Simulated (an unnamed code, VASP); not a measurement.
**Two plane-wave programs on TiTeS**

```
Ti S Te
1.0
     3.55601   -0.03556    0.00000
    -1.80880    3.09737    0.00000
     0.00000    0.00000   31.07882
Ti S Te
1 1 1
Direct
  0.33554 0.66677 0.29652
  0.66503 0.33328 0.33785
  0.66610 0.33328 0.23438
```

Change from the starting cell: shear xy strain -2.0%.

Alike in both runs: task single point; functional HSE06; k mesh 6 × 6 × 1; occupations fermi-dirac, width 0.02 eV; no spin polarisation.

```csv
,VASP,unnamed code
version,VASP 6.6.1,unnamed code
potentials or method,"VASP PAW PBE potentials, release 64 (Ti_sv, S, Te)","plane waves, PAW"
plane-wave cutoff (eV),520,420
valence electrons in the cell,24,34
```

VASP gave:

- gap on the k mesh at the Fermi level (eV): 0.79
- rms of the force components (eV/Å): 0.150

**Question.** Which values does the unnamed code return?

**Answer.** gap on the k mesh at the Fermi level (eV): 0.79; rms of the force components (eV/Å): 0.139.

Atom by atom the forces differ by 0.011 eV/Å (rms over components). With one functional, cell and mesh, what is left measures potentials, basis and numerics. VASP's potentials hold 24 valence electrons a cell and the unnamed code's 34, so a difference there can come from the potentials and not from the codes. The unnamed code's warnings: stress exchange threshold loose, stress scf threshold loose.

Spin-orbit coupling is off throughout.

How long it took:

|  | VASP | unnamed code |
| --- | --- | --- |
| wall time | not given | 5.9 min |
| run on | 2 cores (one MPI rank each) | 4 threads |
| processor | Intel Xeon Platinum 8259CL (Skylake/Cascade Lake) | Arm Neoverse V1 |
| launch command | `mpirun -np 2 vasp_std > vasp.out` | `dft run input.yaml --threads 4 --pin off --max-ram 5529MiB --backend cpu --events-out ev --progress --plain --runs-dir out` |

Each time is that of a single run on a host shared with other jobs, which can slow it. A time includes anything else that the run computed. The unnamed code was a development build. These times show the scale of the cost.
